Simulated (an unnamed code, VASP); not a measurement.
HfHCl3: VASP beside the unnamed code

```
Hf H Cl
1.0
    -1.90182    0.00138    5.79210
     7.49376    0.01386    0.15545
     0.01515    8.39704    0.00723
Hf H Cl
2 2 6
Direct
  0.75374 0.98619 0.89013
  0.25240 0.98293 0.10988
  0.07925 0.06740 0.93549
  0.57835 0.06590 0.06532
  0.79688 0.28905 0.80335
  0.79633 0.83006 0.65846
  0.32893 0.78897 0.88323
  0.29392 0.28321 0.20069
  0.29276 0.82037 0.33928
  0.82744 0.78592 0.11419
```

Change from the starting cell: cell x1, atoms moved at random (sigma 0.1 Å) and cell strained at random (1.5 %), then relaxed without symmetry.

Alike in both runs: functional PBE; k mesh 2 × 2 × 2; occupations gaussian, width 0.1 eV; no spin polarisation.

The unnamed code relaxed the structure, and its values are those at the end. VASP's run is a single point on that final structure, the one shown.

|  | VASP | unnamed code |
| --- | --- | --- |
| version | VASP 6.6.1 | unnamed code |
| potentials or method | VASP PAW PBE potentials, release 64 (Hf_pv, H, Cl) | scalar-relativistic, plane waves, PAW |
| plane-wave cutoff (eV) | 520 | 420 |
| valence electrons in the cell | 64 | 96 |

|  | VASP | unnamed code | unnamed code less VASP |
| --- | --- | --- | --- |
| gap on the k mesh at the Fermi level (eV) | 3.84 | 3.82 | -0.014 |
| least direct gap on the mesh (eV) | 3.84 | 3.82 | -0.014 |
| pressure (GPa) | -0.3 | 0.0 | +0.29 |
| rms of the force components (eV/Å) | 0.043 | 0.003 | -0.0394 |

VASP's potentials hold 64 valence electrons a cell and the unnamed code's 96, so a difference there can come from the potentials and not from the codes.

The k mesh is coarse, so the values compare programs but aren't converged. Spin-orbit coupling is off throughout.

How long it took:

|  | VASP | unnamed code |
| --- | --- | --- |
| wall time | not given | 56 s |
| run on | 1 core | 1 thread |
| processor | Intel Xeon Platinum 8259CL (Skylake/Cascade Lake) | Intel Xeon 6975P-C (Granite Rapids) |
| launch command | `mpirun -np 1 vasp_std > vasp.out` | `dft run input.yaml --threads 1 --pin off --max-ram 2560MiB --backend cpu --events-out ev --progress --plain --runs-dir out` |

Each time is that of a single run on a host shared with other jobs, which can slow it. The unnamed code's time covers its whole relaxation, of 9 steps. The unnamed code was a development build.
